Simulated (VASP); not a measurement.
# AlP (F-43m) in VASP: notebook

The runs below take AlP through single point, with PBE.

Everything below comes from runs of VASP 6.6.1. Logs are shortened: lines on timing, memory, paths and dates and some standing lists are left out, and cuts for length are marked.

### 1 The cell of the first run

The structure is cubic, space group F-43m (No. 216). The conventional cell has a = 5.161 Å, b = 5.161 Å, c = 5.161 Å, α = 90.00°, β = 90.00°, γ = 90.00°. Al (site symmetry -43m) has 4 P at 2.23 Å within 3.0 Å. P (site symmetry -43m) has 4 Al at 2.23 Å within 3.0 Å.

### 2 Single point, PBE

File INCAR:

```
  PREC = Accurate
  ENCUT = 500
  EDIFF = 1E-6
  ISMEAR = 0
  SIGMA = 0.01
  LREAL = False
  LASPH = True
  NELM = 120
  ALGO = Normal
  ISIF = 2
  LWAVE = False
  LCHARG = False
  GGA = PE
  NBANDS = 11
  GGA_COMPAT = False
```

File KPOINTS:

```
regular mesh
0
Gamma
  3 3 3
```

File POSCAR:

```
AlP
1.0
    0.0000000000      2.5806706200      2.5806706200
    2.5806706200      0.0000000000      2.5806706200
    2.5806706200      2.5806706200      0.0000000000
Al P
1 1
Direct
    0.0000000000      0.0000000000      0.0000000000
    0.2500000000      0.2500000000      0.2500000000
```

Potentials or basis: VASP PAW PBE potentials, release 64 (Al, P).

Command:

```sh
> cat potpaw_PBE.64/Al/POTCAR potpaw_PBE.64/P/POTCAR > POTCAR
> mpirun -np 1 vasp_std > vasp.out
```

OUTCAR:

```text
PREC = Accurate
   ENCUT = 500
   EDIFF = 1E-6
   ISMEAR = 0
   LREAL = False
   LASPH = True
   NELM = 120
   ISIF = 2
   GGA = PE

 ion  position               nearest neighbor table
   1  0.000  0.000  0.000-   2 2.23   2 2.23   2 2.23   2 2.23
   2  0.250  0.250  0.250-   1 2.23   1 2.23   1 2.23   1 2.23

  LATTYP: Found a face centered cubic cell.
 ALAT       =     5.1613412400

  Lattice vectors:

 A1 = (   0.0000000000,   2.5806706200,   2.5806706200)
 A2 = (   2.5806706200,   0.0000000000,   2.5806706200)
 A3 = (   2.5806706200,   2.5806706200,   0.0000000000)

Analysis of symmetry for initial positions (statically):
=====================================================================
 Subroutine PRICEL returns:
 Original cell was already a primitive cell.

 Routine SETGRP: Setting up the symmetry group for a
 face centered cubic supercell.

 Subroutine GETGRP returns: Found 24 space group operations
 (whereof 24 operations were pure point group operations)
 out of a pool of 48 trial point group operations.

The static configuration has the point symmetry T_d .

Analysis of symmetry for dynamics (positions and initial velocities):
=====================================================================
 Subroutine PRICEL returns:
 Original cell was already a primitive cell.

 Routine SETGRP: Setting up the symmetry group for a
 face centered cubic supercell.

 Subroutine GETGRP returns: Found 24 space group operations
 (whereof 24 operations were pure point group operations)
 out of a pool of 48 trial point group operations.

The dynamic configuration has the point symmetry T_d .

 Subroutine INISYM returns: Found 24 space group operations
 (whereof 24 operations are pure point group operations),
 and found     1 'primitive' translations

----------------------------------------------------------------------------------------

                                     Primitive cell

  volume of cell :      34.3738

  direct lattice vectors                    reciprocal lattice vectors
     0.000000000  2.580670620  2.580670620    -0.193748089  0.193748089  0.193748089
     2.580670620  0.000000000  2.580670620     0.193748089 -0.193748089  0.193748089
     2.580670620  2.580670620  0.000000000     0.193748089  0.193748089 -0.193748089

  length of vectors
     3.649619391  3.649619391  3.649619391     0.335581533  0.335581533  0.335581533

  position of ions in fractional coordinates (direct lattice)
     0.000000000  0.000000000  0.000000000
     0.250000000  0.250000000  0.250000000

  ion indices of the primitive-cell ions
   primitive index   ion index
                 1           1
                 2           2

----------------------------------------------------------------------------------------

 KPOINTS: regular mesh

Automatic generation of k-mesh.
 Grid dimensions read from file:
 generate k-points for:    3    3    3

 Generating k-lattice:

  Cartesian coordinates                     Fractional coordinates (reciprocal lattice)
    -0.064582696  0.064582696  0.064582696     0.333333333  0.000000000  0.000000000
     0.064582696 -0.064582696  0.064582696     0.000000000  0.333333333  0.000000000
     0.064582696  0.064582696 -0.064582696     0.000000000  0.000000000  0.333333333

  Length of vectors
     0.111860511  0.111860511  0.111860511

  Shift w.r.t. Gamma in fractional coordinates (k-lattice)
     0.000000000  0.000000000  0.000000000

 Subroutine IBZKPT returns following result:
 ===========================================

 Found      4 irreducible k-points:

 Following reciprocal coordinates:
            Coordinates               Weight
  0.000000  0.000000  0.000000      1.000000
  0.333333  0.000000  0.000000      8.000000
  0.333333  0.333333  0.000000      6.000000
 -0.333333  0.333333  0.000000     12.000000
   k-points           NKPTS =      4   k-points in BZ     NKDIM =      4   number of bands    NBANDS=     11
   number of dos      NEDOS =    301   number of ions     NIONS =      2
   total plane-waves  NPLWV =  21952
   dimension x,y,z NGX =    28 NGY =   28 NGZ =   28
   dimension x,y,z NGXF=    56 NGYF=   56 NGZF=   56
   ions per type =               1   1
   NGX,Y,Z   is equivalent  to a cutoff of  12.75, 12.75, 12.75 a.u.
   NGXF,Y,Z  is equivalent  to a cutoff of  25.51, 25.51, 25.51 a.u.
 SYSTEM =  unknown system
   PREC   = accura    normal or accurate (medium, high low for compatibility)
   ISTART =      0    job   : 0-new  1-cont  2-samecut
   ICHARG =      2    charge: 1-file 2-atom 10-const
   ISPIN  =      1    spin polarized calculation?
   LNONCOLLINEAR =      F non collinear calculations
   LSORBIT =      F    spin-orbit coupling
   LASPH  =      T    aspherical Exc in radial PAW
   ENCUT  =  500.0 eV  36.75 Ry    6.06 a.u.   6.65  6.65  6.65*2*pi/ulx,y,z
   NELM   =    120;   NELMIN=  2; NELMDL= -5     # of ELM steps
   EDIFF  = 0.1E-05   stopping-criterion for ELM
   LREAL  =      F    real-space projection
   EDIFFG = 0.1E-04   stopping-criterion for IOM
   NSW    =      0    number of steps for IOM
   IBRION =     -1    ionic relax: 0-MD 1-quasi-New 2-CG
   NFREE  =      0    steps in history (QN), initial steepest desc. (CG)
   ISIF   =      2    stress and relaxation
   ISYM   =      2    0-nonsym 1-usesym 2-fastsym
   POTIM  = 0.5000    time-step for ionic-motion
   TEBEG  =    0.0;   TEEND  =   0.0 temperature during run
   PSTRESS=    0.0 pullay stress
   NELECT =       8.0000    total number of electrons
   NUPDOWN=      -1.0000    fix difference up-down
   EMIN   =  10.00;   EMAX   =-10.00  energy-range for DOS
   EFERMI =   0.00;   METHOD = LEGACY
   ISMEAR =     0;   SIGMA  =   0.01  broadening in eV -4-tet -1-fermi 0-gaus
   EFERMI_NEDOS =   21; number of points for ismear=-14 and -15
   IALGO  =     38    algorithm
   IMIX   =      4    mixing-type and parameters
     AMIX     =   0.40;   BMIX     =  1.00
     AMIX_MAG =   1.60;   BMIX_MAG =  1.00
  volume/ion in A,a.u.               =      17.19       115.98
  Fermi-wavevector in a.u.,A,eV,Ry     =   1.006999  1.902952 13.796939  1.014046
  Thomas-Fermi vector in A             =   2.139776
   LORBIT       =      0    0 simple, 1 ext, 2 COOP (PROOUT), +10 PAW based schemes
   GGA     = PE    functional components
   LHFCALC =     F    Hartree Fock is set to
   AEXX    =    0.0000 exact exchange contribution
   IVDW    =     0    specifies the selected vdW correction
   LEPSILON=     F    determine dielectric tensor
   LRPA    =     F    only Hartree local field effects (RPA)
 non-spin polarized calculation
 Gauss-broadening in eV      SIGMA  =   0.01
  energy-cutoff  :      500.00
  volume of cell :       34.37
 maximum number of plane-waves:       893
 NGX is ok and might be reduce to    28
   NGX = 13   NGY = 13   NGZ = 13

 number of electron       8.0000000 magnetization

 Free energy of the ion-electron system (eV)
  ---------------------------------------------------
  ext. energy  EPLUGINS =         0.00000000
  ---------------------------------------------------
  free energy    TOTEN  =        -9.46083678 eV

  energy without entropy =       -9.46083678  energy(sigma->0) =       -9.46083678

 E-fermi :   6.4845     XC(G=0):  -9.8306

 val. band max:        6.3746999063   @ k =   0.0000   0.0000   0.0000
 cond. band min:       8.3310657827   @ k =   0.3333   0.3333   0.0000
 fundamental gap:      1.9563658764
 Fermi energy:         6.4845160639

 k-point     1 :       0.0000    0.0000    0.0000
  band No.  band energies     occupation
      1      -6.2095      2.00000
      2       6.3747      2.00000
      3       6.3747      2.00000
      4       6.3747      2.00000
      5      11.0845      0.00000
      6      11.0845      0.00000
      7      11.0845      0.00000
      8      11.1587      0.00000
      9      15.3136      0.00000
     10      15.3136      0.00000
     11      17.8701      0.00000

 k-point     2 :       0.3333    0.0000    0.0000
  band No.  band energies     occupation
      1      -4.8542      2.00000
      2       1.4540      2.00000
      3       5.6679      2.00000
      4       5.6679      2.00000
      5      10.0121      0.00000
      6      11.4512      0.00000
      7      11.4512      0.00000
      8      15.0914      0.00000
      9      15.8126      0.00000
     10      15.8126      0.00000
     11      17.8336      0.00000

 k-point     3 :       0.3333    0.3333    0.0000
  band No.  band energies     occupation
      1      -4.3733      2.00000
      2       2.0456      2.00000
      3       4.3095      2.00000
      4       4.3095      2.00000
      5       8.3311      0.00000
      6       9.3863      0.00000
      7      15.6004      0.00000
      8      15.6004      0.00000
      9      17.6479      0.00000
     10      17.7971      0.00000
     11      21.9030      0.00000

 k-point     4 :      -0.3333    0.3333    0.0000
  band No.  band energies     occupation
      1      -3.4090      2.00000
      2       0.9202      2.00000
      3       2.0702      2.00000
      4       4.6333      2.00000
      5       9.0110      0.00000
      6      13.1235      0.00000
      7      14.4007      0.00000
      8      15.1284      0.00000
      9      15.6207      0.00000
     10      16.4647      0.00000
     11      22.7337      0.00000

------------------------ aborting loop because EDIFF is reached ----------------------------------------

  FORCE on cell =-STRESS in cart. coord.  units (eV):
  Direction    XX          YY          ZZ          XY          YZ          ZX
  --------------------------------------------------------------------------------------
  -------------------------------------------------------------------------------------
  Total        5.6321300      5.6321300      5.6321300      0.0000000      0.0000000     -0.0000000
  in kB      262.5158463    262.5158463    262.5158463      0.0000000      0.0000000     -0.0000000
  external PRESSURE =     262.5158463 kB  Pullay stress =       0.0000000 kB

 VOLUME and BASIS-vectors are now :
 -----------------------------------------------------------------------------
  energy-cutoff  :      500.00
  volume of cell :       34.37
      direct lattice vectors                 reciprocal lattice vectors
     0.000000000  2.580670620  2.580670620    -0.193748089  0.193748089  0.193748089
     2.580670620  0.000000000  2.580670620     0.193748089 -0.193748089  0.193748089
     2.580670620  2.580670620  0.000000000     0.193748089  0.193748089 -0.193748089

 POSITION                                       TOTAL-FORCE (eV/Angst)
 -----------------------------------------------------------------------------------
      0.00000      0.00000      0.00000        -0.000000      0.000000     -0.000000
      1.29034      1.29034      1.29034         0.000000     -0.000000      0.000000
 -----------------------------------------------------------------------------------
    total drift:                                0.000000      0.000000     -0.000000

  FREE ENERGIE OF THE ION-ELECTRON SYSTEM (eV)
  ---------------------------------------------------
  free  energy   TOTEN  =        -9.4608367810 eV

  energy  without entropy=       -9.4608367810  energy(sigma->0) =       -9.46083678
```

Run time: 3.1 s. Hardware: 1 thread of AMD EPYC 7R43 (Zen 3), shared host; peak memory 0.11 GiB.

Results:

* Free energy: -9.4608 eV
* Pressure: 26.3 GPa
* Band gap on the k mesh: 1.96 eV, indirect (least direct gap 4.02 eV)

Caveat: the k points lie up to 0.70 Å⁻¹ apart. A k mesh can miss the band edges.

### 3 Single point, PBE

File INCAR:

```
SYSTEM = AlP
ALGO = Normal
EDIFF = 1E-6
ENCUT = 500
GGA = PE
GGA_COMPAT = .FALSE.
ISIF = 2
ISMEAR = 0
LASPH = .TRUE.
LCHARG = .FALSE.
LREAL = .FALSE.
LWAVE = .FALSE.
NBANDS = 11
NELM = 120
PREC = Accurate
SIGMA = 0.01
```

File KPOINTS:

```
k-points
0
G
  3 3 3
  0 0 0
```

POSCAR is that of step 2.

Potentials or basis: VASP PAW PBE potentials, release 64 (Al, P).

Command:

```sh
> cat potpaw_PBE.64/Al/POTCAR potpaw_PBE.64/P/POTCAR > POTCAR
> mpirun -np 1 vasp_std > vasp.out
```

Run time: 3.1 s. Hardware: 1 thread of AMD EPYC 7R43 (Zen 3), shared host; peak memory 0.11 GiB.

It converged, with:

```
Free energy            : -9.4608 eV
Pressure               : 26.3 GPa
Band gap on the k mesh : 1.96 eV, indirect (least direct gap 4.02 eV)
```

Levels at points of the mesh, in eV from the valence-band top:
| k point | band 1 | band 2 | band 3 | band 4 | band 5 | band 6 | band 7 | band 8 |
| --- | --- | --- | --- | --- | --- | --- | --- | --- |
| (0.00, 0.00, 0.00) | -12.58 | 0.00 | 0.00 | 0.00 | 4.71 | 4.71 | 4.71 | 4.78 |

Caveat: the k points lie up to 0.70 Å⁻¹ apart. A k mesh can miss the band edges.

### 4 Single point, PBE

This run uses another cell than the first one, of 19.38 Å³/atom, 1.128 times its volume.

File INCAR:

```
  ALGO = Normal
  EDIFF = 1E-6
  ENCUT = 500
  GGA = PE
  GGA_COMPAT = False
  ISIF = 2
  ISMEAR = 0
  LASPH = True
  LCHARG = False
  LREAL = False
  LWAVE = False
  NBANDS = 11
  NELM = 120
  PREC = Accurate
  SIGMA = 0.01
```

File KPOINTS:

```
k-points
0
Gamma
  3 3 3
```

File POSCAR:

```
AlP
1.0
    0.0000000000      2.6861190000      2.6861190000
    2.6861190000      0.0000000000      2.6861190000
    2.6861190000      2.6861190000      0.0000000000
Al P
1 1
Direct
    0.0000000000      0.0000000000      0.0000000000
    0.2500000000      0.2500000000      0.2500000000
```

Command:

```sh
> cat potpaw_PBE.64/Al/POTCAR potpaw_PBE.64/P/POTCAR > POTCAR
> mpirun -np 1 vasp_std > vasp.out
```

Run time: 3.2 s. Hardware: 1 thread of AMD EPYC 7R43 (Zen 3), shared host; peak memory 0.11 GiB.

Results (log left out):

- Free energy: -9.9193 eV
- Pressure: 8.8 GPa
- Band gap on the k mesh: 2.10 eV, indirect (least direct gap 3.71 eV)

Levels at points of the mesh, in eV from the valence-band top:
| k point | band 1 | band 2 | band 3 | band 4 | band 5 | band 6 | band 7 | band 8 | band 9 |
| --- | --- | --- | --- | --- | --- | --- | --- | --- | --- |
| (0.00, 0.00, 0.00) | -11.81 | 0.00 | 0.00 | 0.00 | 3.71 | 4.56 | 4.56 | 4.56 | 8.82 |

Caveat: the k points lie up to 0.68 Å⁻¹ apart. A k mesh can miss the band edges.

### 5 Single point, PBE

This run uses another cell than the first one, of 19.38 Å³/atom, 1.128 times its volume.

File INCAR:

```
SYSTEM = AlP
PREC = Accurate ; ENCUT = 500
EDIFF = 1E-6 ; ISMEAR = 0
SIGMA = 0.01 ; LREAL = .False.
LASPH = .True. ; NELM = 120
ALGO = Normal ; ISIF = 2
LWAVE = .False. ; LCHARG = .True.
GGA = PE ; LELF = .True.
LVHAR = .True. ; NBANDS = 11
GGA_COMPAT = .False.
```

File KPOINTS:

```
regular mesh
0
Gamma
  3 3 3
  0 0 0
```

POSCAR is that of step 4.

Potentials or basis: VASP PAW PBE potentials, release 64 (Al, P).

Command:

```sh
> cat potpaw_PBE.64/Al/POTCAR potpaw_PBE.64/P/POTCAR > POTCAR
> mpirun -np 1 vasp_std > vasp.out
```

OUTCAR:

```text
SYSTEM = AlP
   PREC = Accurate
   ENCUT = 500
   EDIFF = 1E-6
   ISMEAR = 0
   LREAL = .False.
   LASPH = .True.
   NELM = 120
   ISIF = 2
   GGA = PE

 ion  position               nearest neighbor table
   1  0.000  0.000  0.000-   2 2.33   2 2.33   2 2.33   2 2.33
   2  0.250  0.250  0.250-   1 2.33   1 2.33   1 2.33   1 2.33

  LATTYP: Found a face centered cubic cell.
 ALAT       =     5.3722380000

  Lattice vectors:

 A1 = (   0.0000000000,   2.6861190000,   2.6861190000)
[... 218 lines left out ...]

------------------------ aborting loop because EDIFF is reached ----------------------------------------

  FORCE on cell =-STRESS in cart. coord.  units (eV):
  Direction    XX          YY          ZZ          XY          YZ          ZX
  --------------------------------------------------------------------------------------
  -------------------------------------------------------------------------------------
  Total        2.1238355      2.1238355      2.1238355     -0.0000000      0.0000000      0.0000000
  in kB       87.7860932     87.7860932     87.7860932     -0.0000000      0.0000000      0.0000000
  external PRESSURE =      87.7860932 kB  Pullay stress =       0.0000000 kB

 VOLUME and BASIS-vectors are now :
 -----------------------------------------------------------------------------
  energy-cutoff  :      500.00
  volume of cell :       38.76
      direct lattice vectors                 reciprocal lattice vectors
     0.000000000  2.686119000  2.686119000    -0.186142163  0.186142163  0.186142163
     2.686119000  0.000000000  2.686119000     0.186142163 -0.186142163  0.186142163
     2.686119000  2.686119000  0.000000000     0.186142163  0.186142163 -0.186142163

 POSITION                                       TOTAL-FORCE (eV/Angst)
 -----------------------------------------------------------------------------------
      0.00000      0.00000      0.00000        -0.000000     -0.000000     -0.000000
      1.34306      1.34306      1.34306         0.000000      0.000000      0.000000
 -----------------------------------------------------------------------------------
    total drift:                                0.000000      0.000000      0.000000

  FREE ENERGIE OF THE ION-ELECTRON SYSTEM (eV)
  ---------------------------------------------------
  free  energy   TOTEN  =        -9.9192522780 eV

  energy  without entropy=       -9.9192522780  energy(sigma->0) =       -9.91925228
```

Run time: 4.3 s. Hardware: 1 thread of AMD EPYC 7R43 (Zen 3), shared host; peak memory 0.11 GiB.

Results:

| Item | Value |
| --- | --- |
| Free energy | -9.9193 eV |
| Pressure | 8.8 GPa |
| Band gap on the k mesh | 2.10 eV, indirect (least direct gap 3.71 eV) |

Caveat: the k points lie up to 0.68 Å⁻¹ apart. A k mesh can miss the band edges.
